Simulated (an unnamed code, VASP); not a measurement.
**Two plane-wave programs on HfBe2Si2**

```xyz
5
Lattice="3.7985 -0.0093 -0.0712 -1.8752 3.2865 0.1050 -0.5271 -0.5200 5.6967" Properties=species:S:1:pos:R:3 pbc="T T T"
Hf    0.0000    0.0000    0.0000
Be    1.3078    0.5798    3.9309
Be    0.0883    2.1774    1.7996
Si    1.9957    1.0871    1.7105
Si   -0.5995    1.6701    4.0200
```

Change from the starting cell: the structure that the rattled cell fell into.

Alike in both runs: functional PBE; k mesh 6 × 6 × 4; occupations gaussian, width 0.1 eV; no spin polarisation.

The unnamed code relaxed the structure, and its values are those at the end. VASP's run is a single point on that final structure, the one shown.

|  | VASP | unnamed code |
| --- | --- | --- |
| version | VASP 6.6.1 | unnamed code |
| potentials or method | VASP PAW PBE potentials, release 64 (Hf_pv, Be, Si), cutoff 520 eV | scalar-relativistic, plane waves, PAW |
| valence electrons in the cell | 22 | 38 |

VASP gave:

* gap on the k mesh at the Fermi level (eV): none
* pressure (GPa): 0.0
* rms of the force components (eV/Å): 0.014

Q: What did the unnamed code give for the same quantities?

A: gap on the k mesh at the Fermi level (eV): none; pressure (GPa): 0.1; rms of the force components (eV/Å): 0.012.

A gap of «none» marks a metal or a gap that the smearing closes. VASP's potentials hold 22 valence electrons a cell and the unnamed code's 38, so a difference there can come from the potentials and not from the codes.

Spin-orbit coupling is off throughout.

Cost of the runs:

- unnamed code: 47 s of wall time on 1 thread of an Arm Neoverse V1, started by `dft run input.yaml --threads 1 --pin off --max-ram 2560MiB --backend cpu --events-out ev --progress --plain --runs-dir out`.

Each time is that of a single run on a host shared with other jobs, which can slow it. The unnamed code's time covers its whole relaxation, of 6 steps. The unnamed code was a development build. These times show the scale of the cost.
